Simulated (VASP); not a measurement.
Crystal: C.

```
C
1.0
     2.46400    0.00000    0.00000
    -1.23200    2.13389    0.00000
     0.00000    0.00000    6.71100
C
4
Direct
  0.00000 0.00000 0.25000
  0.00000 0.00000 0.75000
  0.33333 0.66667 0.25000
  0.66667 0.33333 0.75000
```

```yaml
Program: VASP 6.6.1
Task: relaxation of cell and atoms
Functional: r2SCAN
Potentials_or_basis: VASP PAW PBE potentials, release 64 (C_h)
Cutoff: 1430 eV
k_mesh: 8 × 8 × 3
Occupations: fermi-dirac, width 0.05 eV
Spin: no spin polarisation
```

At the start: pressure -3.1 GPa; volume 8.82 Å³/atom.

Problem. Where does the relaxation end?

Solution. Over 9 steps the energy falls by 2.4 meV/atom and the volume is 9.11 Å³/atom (+3.3 %); space group P6_3/mmc (No. 194, to 0.1 Å) before and after.

Step by step:
```tsv
step	energy change (eV)	largest force (eV/Å)	pressure (GPa)	volume (Å³)
1	0.0000	0.0000	-3.07	35.29
2	0.0222	0.0000	9.18	34.43
3	-0.0051	0.0000	0.46	35.03
4	-0.0051	0.0000	0.53	35.02
5	-0.0058	0.0000	0.49	35.12
6	-0.0075	0.0000	0.37	35.42
7	-0.0094	0.0000	0.16	36.02
8	-0.0084	0.0000	-0.16	37.22
9	-0.0097	0.0000	0.03	36.44
```

Final structure:
```
CELL_PARAMETERS angstrom
2.45397 0.00000 0.00000
-1.22699 2.12520 0.00000
0.00000 0.00000 6.98807
ATOMIC_POSITIONS crystal
C 0.00000 0.00000 0.25000
C 0.00000 0.00000 0.75000
C 0.33333 0.66667 0.25000
C 0.66667 0.33333 0.75000
```

Caveat: the PAW data sets were made with another functional, which shifts forces and pressure a little.

The r2SCAN cell relaxation behind this (4 atoms in its input) needed 12 min of wall time on one MPI rank of Intel Xeon 6975P-C (Granite Rapids). The command was `mpirun -np 1 vasp_std > vasp.out`. The host was shared, so the time is rough.
